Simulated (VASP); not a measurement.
# Al12O in VASP: notebook

Runs on Al12O. Level: PBE. Tasks: single point.

All numbers are computed with VASP 6.6.1; they aren't measurements. Logs are shortened: lines on timing, memory, paths and dates and some standing lists are left out, and cuts for length are marked.

## 1. The cell of the first run

The cell holds a slab with vacuum, 13 atoms: a = 5.714 Å, b = 5.714 Å, c = 20.101 Å, α = 90.00°, β = 90.00°, γ = 120.00°.

## 2. Single point, PBE

Input file INCAR:

```
SYSTEM = Al12O
PREC     = Accurate       ! precision mode
ENCUT    = 520            ! plane-wave cutoff, eV
EDIFF    = 1E-6           ! SCF threshold, eV
ISMEAR   = 0              ! smearing method
SIGMA    = 0.1            ! smearing width, eV
LREAL    = .False.        ! projectors in reciprocal space
LASPH    = .True.         ! aspherical terms in the spheres
NELM     = 60             ! most SCF steps
ALGO     = Normal         ! electronic algorithm
ISIF     = 2              ! what is computed and relaxed
LWAVE    = .False.        ! write WAVECAR
LCHARG   = .False.        ! write CHGCAR
LDIPOL   = .True.       
IDIPOL   = 3            
DIPOL    = 0.5 0.5 0.329
GGA      = PE             ! functional
NBANDS   = 33             ! bands
```

Input file KPOINTS:

```
Automatic mesh
0
Gamma
  6 6 1
  0 0 0
```

Input file POSCAR:

```
Al12O
1.0
    5.7135165837      0.0000000000      0.0000000000
   -2.8567582918      4.9480505064      0.0000000000
    0.0000000000      0.0000000000     20.1013782092
Al O
12 1
Direct
    0.3333333333      0.1666666667      0.1989913308
    0.3333333333      0.6666666667      0.1989913308
    0.8333333333      0.1666666667      0.1989913308
    0.8333333333      0.6666666667      0.1989913308
    0.1666666667      0.3333333333      0.3134471539
    0.1666666667      0.8333333333      0.3134471539
    0.6666666667      0.3333333333      0.3134471539
    0.6666666667      0.8333333333      0.3134471539
    0.0000000000      0.0000000000      0.4278999241
    0.0000000000      0.5000000000      0.4278999241
    0.5000000000      0.0000000000      0.4278999241
    0.5000000000      0.5000000000      0.4278999241
    0.0000000000      0.0000000000      0.5111405086
```

Potentials or basis: VASP PAW PBE potentials, release 64 (Al, O).

Command:

```bash
$ cat potpaw_PBE.64/Al/POTCAR potpaw_PBE.64/O/POTCAR > POTCAR
$ mpirun -np 1 vasp_std > vasp.out
```

OUTCAR:

```text
SYSTEM = Al12O
   PREC = Accurate
   ENCUT = 520
   EDIFF = 1E-6
   ISMEAR = 0
   LREAL = .False.
   LASPH = .True.
   NELM = 60
   ISIF = 2
   GGA = PE

 ion  position               nearest neighbor table
   1  0.333  0.167  0.199-   5 2.83   6 2.83   7 2.83   2 2.86   2 2.86   3 2.86   3 2.86   4 2.86
                             4 2.86
   2  0.333  0.667  0.199-   6 2.83   5 2.83   8 2.83   1 2.86   1 2.86   4 2.86   4 2.86   3 2.86
                             3 2.86
   3  0.833  0.167  0.199-   7 2.83   8 2.83   5 2.83   4 2.86   4 2.86   1 2.86   1 2.86   2 2.86
                             2 2.86
   4  0.833  0.667  0.199-   8 2.83   7 2.83   6 2.83   3 2.86   3 2.86   2 2.86   2 2.86   1 2.86
                             1 2.86
   5  0.167  0.333  0.313-   9 2.83  12 2.83  10 2.83   1 2.83   2 2.83   3 2.83   6 2.86   6 2.86
                             7 2.86   7 2.86   8 2.86   8 2.86
   6  0.167  0.833  0.313-  10 2.83  11 2.83   9 2.83   2 2.83   1 2.83   4 2.83   5 2.86   5 2.86
                             8 2.86   8 2.86   7 2.86   7 2.86
   7  0.667  0.333  0.313-  11 2.83  10 2.83  12 2.83   3 2.83   4 2.83   1 2.83   8 2.86   8 2.86
                             5 2.86   5 2.86   6 2.86   6 2.86
   8  0.667  0.833  0.313-  12 2.83   9 2.83  11 2.83   4 2.83   3 2.83   2 2.83   7 2.86   7 2.86
                             6 2.86   6 2.86   5 2.86   5 2.86
   9  0.000  0.000  0.428-  13 1.67   5 2.83   8 2.83   6 2.83  10 2.86  10 2.86  11 2.86  11 2.86
                            12 2.86  12 2.86
  10  0.000  0.500  0.428-   6 2.83   7 2.83   5 2.83   9 2.86   9 2.86  12 2.86  12 2.86  11 2.86
                            11 2.86
  11  0.500  0.000  0.428-   7 2.83   6 2.83   8 2.83  12 2.86  12 2.86   9 2.86   9 2.86  10 2.86
                            10 2.86
  12  0.500  0.500  0.428-   8 2.83   5 2.83   7 2.83  11 2.86  11 2.86  10 2.86  10 2.86   9 2.86
                             9 2.86
  13  0.000  0.000  0.511-   9 1.67

  LATTYP: Found a hexagonal cell.
 ALAT       =     5.7135165837
 C/A-ratio  =     3.5182147308

  Lattice vectors:

 A1 = (   5.7135165837,   0.0000000000,   0.0000000000)
 A2 = (  -2.8567582918,   4.9480505064,   0.0000000000)
 A3 = (   0.0000000000,   0.0000000000,  20.1013782092)

Analysis of symmetry for initial positions (statically):
=====================================================================
 Subroutine PRICEL returns:
 Original cell was already a primitive cell.

 Routine SETGRP: Setting up the symmetry group for a
 hexagonal supercell.

 Subroutine GETGRP returns: Found  6 space group operations
 (whereof  6 operations were pure point group operations)
 out of a pool of 24 trial point group operations.

The static configuration has the point symmetry C_3v.

Analysis of symmetry for dynamics (positions and initial velocities):
=====================================================================
 Subroutine PRICEL returns:
 Original cell was already a primitive cell.

 Routine SETGRP: Setting up the symmetry group for a
 hexagonal supercell.

 Subroutine GETGRP returns: Found  6 space group operations
 (whereof  6 operations were pure point group operations)
 out of a pool of 24 trial point group operations.

The dynamic configuration has the point symmetry C_3v.

 Subroutine INISYM returns: Found  6 space group operations
 (whereof  6 operations are pure point group operations),
 and found     1 'primitive' translations

----------------------------------------------------------------------------------------

                                     Primitive cell

  volume of cell :     568.2814

  direct lattice vectors                    reciprocal lattice vectors
     5.713516584  0.000000000  0.000000000     0.175023558  0.101049898  0.000000000
    -2.856758292  4.948050506  0.000000000     0.000000000  0.202099796  0.000000000
     0.000000000  0.000000000 20.101378209     0.000000000  0.000000000  0.049747833

  length of vectors
     5.713516584  5.713516584 20.101378209     0.202099796  0.202099796  0.049747833

  position of ions in fractional coordinates (direct lattice)
     0.333333333  0.166666667  0.198991331
     0.333333333  0.666666667  0.198991331
     0.833333333  0.166666667  0.198991331
     0.833333333  0.666666667  0.198991331
     0.166666667  0.333333333  0.313447154
     0.166666667  0.833333333  0.313447154
     0.666666667  0.333333333  0.313447154
     0.666666667  0.833333333  0.313447154
[... 42 lines left out ...]

 Subroutine IBZKPT returns following result:
 ===========================================

 Found      7 irreducible k-points:

 Following reciprocal coordinates:
            Coordinates               Weight
  0.000000  0.000000  0.000000      1.000000
  0.166667  0.000000  0.000000      6.000000
  0.333333  0.000000  0.000000      6.000000
  0.500000  0.000000  0.000000      3.000000
  0.166667  0.166667  0.000000      6.000000
  0.333333  0.166667  0.000000     12.000000
  0.333333  0.333333  0.000000      2.000000
   k-points           NKPTS =      7   k-points in BZ     NKDIM =      7   number of bands    NBANDS=     33
   number of dos      NEDOS =    301   number of ions     NIONS =     13
   total plane-waves  NPLWV = 264600
   dimension x,y,z NGX =    42 NGY =   42 NGZ =  150
   dimension x,y,z NGXF=    84 NGYF=   84 NGZF=  300
   ions per type =              12   1
   NGX,Y,Z   is equivalent  to a cutoff of  12.22, 12.22, 12.41 a.u.
   NGXF,Y,Z  is equivalent  to a cutoff of  24.44, 24.44, 24.81 a.u.
 SYSTEM =  Al12O
   PREC   = accura    normal or accurate (medium, high low for compatibility)
   ISTART =      0    job   : 0-new  1-cont  2-samecut
   ICHARG =      2    charge: 1-file 2-atom 10-const
   ISPIN  =      1    spin polarized calculation?
   LNONCOLLINEAR =      F non collinear calculations
   LSORBIT =      F    spin-orbit coupling
   LASPH  =      T    aspherical Exc in radial PAW
   ENCUT  =  520.0 eV  38.22 Ry    6.18 a.u.  10.62 10.62 37.38*2*pi/ulx,y,z
   NELM   =     60;   NELMIN=  2; NELMDL= -5     # of ELM steps
   EDIFF  = 0.1E-05   stopping-criterion for ELM
   LREAL  =      F    real-space projection
   EDIFFG = 0.1E-04   stopping-criterion for IOM
   NSW    =      0    number of steps for IOM
   IBRION =     -1    ionic relax: 0-MD 1-quasi-New 2-CG
   NFREE  =      0    steps in history (QN), initial steepest desc. (CG)
   ISIF   =      2    stress and relaxation
   ISYM   =      2    0-nonsym 1-usesym 2-fastsym
   POTIM  = 0.5000    time-step for ionic-motion
   TEBEG  =    0.0;   TEEND  =   0.0 temperature during run
   PSTRESS=    0.0 pullay stress
   NELECT =      42.0000    total number of electrons
   NUPDOWN=      -1.0000    fix difference up-down
   EMIN   =  10.00;   EMAX   =-10.00  energy-range for DOS
   EFERMI =   0.00;   METHOD = LEGACY
   ISMEAR =     0;   SIGMA  =   0.10  broadening in eV -4-tet -1-fermi 0-gaus
   EFERMI_NEDOS =   21; number of points for ismear=-14 and -15
   IALGO  =     38    algorithm
   IMIX   =      4    mixing-type and parameters
     AMIX     =   0.40;   BMIX     =  1.00
     AMIX_MAG =   1.60;   BMIX_MAG =  1.00
  volume/ion in A,a.u.               =      43.71       295.00
  Fermi-wavevector in a.u.,A,eV,Ry     =   0.687021  1.298282  6.421924  0.471998
  Thomas-Fermi vector in A             =   1.767417
   LORBIT       =      0    0 simple, 1 ext, 2 COOP (PROOUT), +10 PAW based schemes
   GGA     = PE    functional components
   LHFCALC =     F    Hartree Fock is set to
   AEXX    =    0.0000 exact exchange contribution
   IVDW    =     0    specifies the selected vdW correction
   LEPSILON=     F    determine dielectric tensor
   LRPA    =     F    only Hartree local field effects (RPA)
 non-spin polarized calculation
 Gauss-broadening in eV      SIGMA  =   0.10
  energy-cutoff  :      520.00
  volume of cell :      568.28
 maximum number of plane-waves:     15351
   NGX = 21   NGY = 21   NGZ = 75

 dipolmoment           0.000000      0.000000     -0.108943 electrons x Angstroem

 number of electron      42.0000007 magnetization

 dipolmoment           0.000000      0.000000      0.373634 electrons x Angstroem

 Free energy of the ion-electron system (eV)
  ---------------------------------------------------
  ext. energy  EPLUGINS =         0.00000000
  ---------------------------------------------------
  free energy    TOTEN  =       -48.41988018 eV

  energy without entropy =      -48.39910791  energy(sigma->0) =      -48.40949405

 E-fermi :  -0.4893     XC(G=0):  -4.5601

 val. band max:       -0.5358376482   @ k =   0.3333   0.3333   0.0000
 cond. band min:      -0.4637074927   @ k =   0.5000   0.0000   0.0000
 fundamental gap:      0.0721301555
 Fermi energy:        -0.4892505369

 k-point     1 :       0.0000    0.0000    0.0000
  band No.  band energies     occupation
      1     -16.9395      2.00000
      2     -11.0208      2.00000
      3      -9.2146      2.00000
      4      -6.4078      2.00000
      5      -5.1802      2.00000
      6      -5.1802      2.00000
[... 241 lines left out ...]
     32       2.9798      0.00000
     33       3.0847      0.00000

------------------------ aborting loop because EDIFF is reached ----------------------------------------

 vacuum level on the upper side and lower side of the slab       (xc-potential included)         1.105        -1.222

  FORCE on cell =-STRESS in cart. coord.  units (eV):
  Direction    XX          YY          ZZ          XY          YZ          ZX
  --------------------------------------------------------------------------------------
  -------------------------------------------------------------------------------------
  Total       -3.3250350     -3.3250350      1.9043333     -0.0000000      0.0000000     -0.0000000
  in kB       -9.3743973     -9.3743973      5.3689591     -0.0000000      0.0000000     -0.0000000
  external PRESSURE =      -4.4599452 kB  Pullay stress =       0.0000000 kB

 VOLUME and BASIS-vectors are now :
 -----------------------------------------------------------------------------
  energy-cutoff  :      520.00
  volume of cell :      568.28
      direct lattice vectors                 reciprocal lattice vectors
     5.713516584  0.000000000  0.000000000     0.175023558  0.101049898  0.000000000
    -2.856758292  4.948050506  0.000000000     0.000000000  0.202099796  0.000000000
     0.000000000  0.000000000 20.101378209     0.000000000  0.000000000  0.049747833

 POSITION                                       TOTAL-FORCE (eV/Angst)
 -----------------------------------------------------------------------------------
      1.42838      0.82468      4.00000         0.049003      0.028292     -0.138107
     -0.00000      3.29870      4.00000         0.000000     -0.000000     -0.115977
      4.28514      0.82468      4.00000        -0.049003      0.028292     -0.138107
      2.85676      3.29870      4.00000        -0.000000     -0.056584     -0.138107
      0.00000      1.64935      6.30072         0.000000      0.016616      0.122890
     -1.42838      4.12338      6.30072         0.014389     -0.008308      0.122890
      2.85676      1.64935      6.30072         0.000000     -0.000000     -0.078947
      1.42838      4.12338      6.30072        -0.014389     -0.008308      0.122890
      0.00000      0.00000      8.60138         0.000000     -0.000000     -0.278065
     -1.42838      2.47403      8.60138         0.073827      0.042624      0.145013
      2.85676      0.00000      8.60138        -0.000000     -0.085248      0.145013
      1.42838      2.47403      8.60138        -0.073827      0.042624      0.145013
      0.00000      0.00000     10.27463         0.000000     -0.000000      0.083601
 -----------------------------------------------------------------------------------
    total drift:                                0.000000     -0.000000      0.000409

  FREE ENERGIE OF THE ION-ELECTRON SYSTEM (eV)
  ---------------------------------------------------
  free  energy   TOTEN  =       -48.4198801799 eV

  energy  without entropy=      -48.3991079103  energy(sigma->0) =      -48.40949405

 vacuum level on the upper side and lower side of the slab         5.895         3.503
```

Run time: 3.7 min. Hardware: 1 thread of Intel Xeon 6975P-C (Granite Rapids), shared host; peak memory 0.58 GiB.

Results:

| Item | Value |
| --- | --- |
| Free energy | -48.4199 eV |
| Largest force | 0.278 eV/Å |
| Band gap on the k mesh | zero (bands 21 and 22 overlap by 0.71 eV) |

Forces on the atoms (eV/Å):
```
Al   0.049  0.028 -0.138
Al   0.000  0.000 -0.116
Al  -0.049  0.028 -0.138
Al   0.000 -0.057 -0.138
Al   0.000  0.017  0.123
Al   0.014 -0.008  0.123
Al   0.000  0.000 -0.079
Al  -0.014 -0.008  0.123
Al   0.000  0.000 -0.278
Al   0.074  0.043  0.145
Al   0.000 -0.085  0.145
Al  -0.074  0.043  0.145
O    0.000  0.000  0.084
```

Levels at points of the mesh, in eV from the Fermi level:
| k point | band 18 | band 19 | band 20 | band 21 | band 22 | band 23 | band 24 | band 25 |
| --- | --- | --- | --- | --- | --- | --- | --- | --- |
| (0.00, 0.00, 0.00) | -1.75 | -1.43 | -1.43 | -0.20 | -0.20 | -0.17 | 0.46 | 0.46 |
| (0.50, 0.00, 0.00) | -0.68 | -0.40 | -0.35 | -0.10 | 0.03 | 1.02 | 1.25 | 1.55 |

## 3. Single point, PBE

Input file INCAR:

```
PREC = Accurate
ENCUT = 520
EDIFF = 1E-6
ISMEAR = 0
SIGMA = 0.1
LREAL = False
LASPH = True
NELM = 60
ALGO = Normal
ISIF = 2
LWAVE = False
LCHARG = False
LDIPOL = True
IDIPOL = 3
DIPOL = 0.5 0.5 0.326
GGA = PE
NBANDS = 33
```

Input file KPOINTS:

```
Automatic mesh
0
Gamma
  6 6 1
```

Edit POSCAR of step 2 so:

```diff
@@ -20,2 +20,2 @@
     0.5000000000      0.5000000000      0.4278999241
-    0.0000000000      0.0000000000      0.5111405086
+    0.1666666667      0.3333333333      0.4721734374
```

Potentials or basis: VASP PAW PBE potentials, release 64 (Al, O).

Command:

```bash
$ cat potpaw_PBE.64/Al/POTCAR potpaw_PBE.64/O/POTCAR > POTCAR
$ mpirun -np 1 vasp_std > vasp.out
```

Run time: 5.9 min. Hardware: 1 thread of Intel Xeon 6975P-C (Granite Rapids), shared host; peak memory 0.57 GiB.

It converged, with:

* Free energy: -50.8877 eV
* Largest force: 0.431 eV/Å
* Band gap on the k mesh: zero (bands 21 and 22 overlap by 0.46 eV)

Forces in eV/Å, atoms in the order of the input:
```
Al  -0.053  0.031 -0.077
Al   0.000 -0.062 -0.077
Al   0.053  0.031 -0.077
Al   0.000  0.000 -0.149
Al   0.000  0.000 -0.366
Al   0.024  0.014  0.129
Al   0.000 -0.028  0.129
Al  -0.024  0.014  0.129
Al   0.000 -0.357  0.241
Al  -0.309  0.179  0.241
Al   0.000  0.000 -0.385
Al   0.309  0.179  0.241
O    0.000  0.000  0.025
```

Levels at points of the mesh, in eV from the Fermi level:
```
           k point  band 19  band 20  band 21  band 22  band 23  band 24
(0.00, 0.00, 0.00)    -2.19    -1.84    -0.46    -0.25    -0.25     0.66
(0.50, 0.00, 0.00)    -0.58    -0.41    -0.10     0.00     1.02     1.08
```

The gap in the log of VASP goes by the Fermi energy; the results here count the filled bands.